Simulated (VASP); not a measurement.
Write the native input for VASP 6.6.1 that does the following.

```yaml
Task: single point
Functional: RPBE
Potentials_or_basis: VASP PAW PBE potentials, release 64 (Fe)
Cutoff: 520 eV
k_mesh: 17 × 17 × 17
Occupations: fermi-dirac, width 0.1 eV
Spin: no spin polarisation
Dipole_correction: no
Further_INCAR_settings: ALGO = Normal; EDIFF = 1e-07; NBANDS = 10
```

The structure of Fe lies in POSCAR:

```
Fe
1.0
    0.0000000000      1.6902420362      1.6902420362
    1.6902420362      0.0000000000      1.6902420362
    1.6902420362      1.6902420362      0.0000000000
Fe
1
Direct
    0.0000000000      0.0000000000      0.0000000000
```

This cell differs from its parent crystal: volume scaled by 0.92.

The input as run:

INCAR

```
SYSTEM = Fe
  ALGO = Normal
  EDIFF = 1E-7
  ENCUT = 520
  GGA = RP
  ISIF = 2
  ISMEAR = -1
  LASPH = .TRUE.
  LCHARG = .FALSE.
  LREAL = .FALSE.
  LWAVE = .FALSE.
  NBANDS = 10
  NELM = 100
  PREC = Accurate
  SIGMA = 0.1
```

KPOINTS

```
k-points
0
G
  17 17 17
  0 0 0
```

Potentials or basis: VASP PAW PBE potentials, release 64 (Fe).

The run is started by

```console
$ cat potpaw_PBE.64/Fe/POTCAR > POTCAR
$ mpirun -np 1 vasp_std > vasp.out
```

Results of the run:

| Property | Result |
| --- | --- |
| Pressure | 25.9 GPa |
| Band gap on the k mesh | zero (band 4 reaches 8.94 eV, above the bottom of band 5 at 6.77 eV) |

Caveat: the PAW data sets were made with another functional, which shifts forces and pressure a little; the run has no spin polarisation.

Wall time 35 s on 1 thread of AMD EPYC 7R13 (shared host), peak memory 0.1 GiB.
